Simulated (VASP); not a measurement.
A run of VASP 6.6.1:

The input INCAR:

```
SYSTEM = Mg2GeN2
ALGO     = Normal         ! electronic algorithm
EDIFF    = 1E-6           ! SCF threshold, eV
ENCUT    = 600            ! plane-wave cutoff, eV
GGA      = PE             ! functional
GGA_COMPAT= .False.      
ISIF     = 2              ! what is computed and relaxed
ISMEAR   = 0              ! smearing method
LASPH    = .True.         ! aspherical terms in the spheres
LCHARG   = .False.        ! write CHGCAR
LREAL    = .False.        ! projectors in reciprocal space
LWAVE    = .False.        ! write WAVECAR
NBANDS   = 22             ! bands
NELM     = 120            ! most SCF steps
PREC     = Accurate       ! precision mode
SIGMA    = 0.1            ! smearing width, eV
```

The input KPOINTS:

```
k-points
0
Gamma
  6 6 6
  0 0 0
```

File POSCAR:

```
Mg2GeN2
1.0
    1.5659973659      0.9041290007      7.6425445828
   -1.5659973659      0.9041290007      7.6425445828
    0.0000000000     -1.8082580015      7.6425445828
Mg Ge N
2 1 2
Direct
    0.3723801405      0.3723801405      0.3723801405
    0.7980885829      0.7980885829      0.7980885829
    0.5890416776      0.5890416776      0.5890416776
    0.0828016159      0.0828016159      0.0828016159
    0.2144895331      0.2144895331      0.2144895331
```

Potentials or basis: VASP PAW PBE potentials, release 64 (Mg, Ge_d, N).

Run with:

```sh
$ cat potpaw_PBE.64/Mg/POTCAR potpaw_PBE.64/Ge_d/POTCAR potpaw_PBE.64/N/POTCAR > POTCAR
$ mpirun -np 1 vasp_std > vasp.out
```

Hardware: 1 thread of Intel Xeon 8481C (shared host).

Question: How long does it take, and how much memory?

Answer: Run time: 5.1 min on 1 thread of Intel Xeon 8481C, with other jobs on the host, peak memory 0.58 GiB. Counts: scf iterations 14, k points 32.
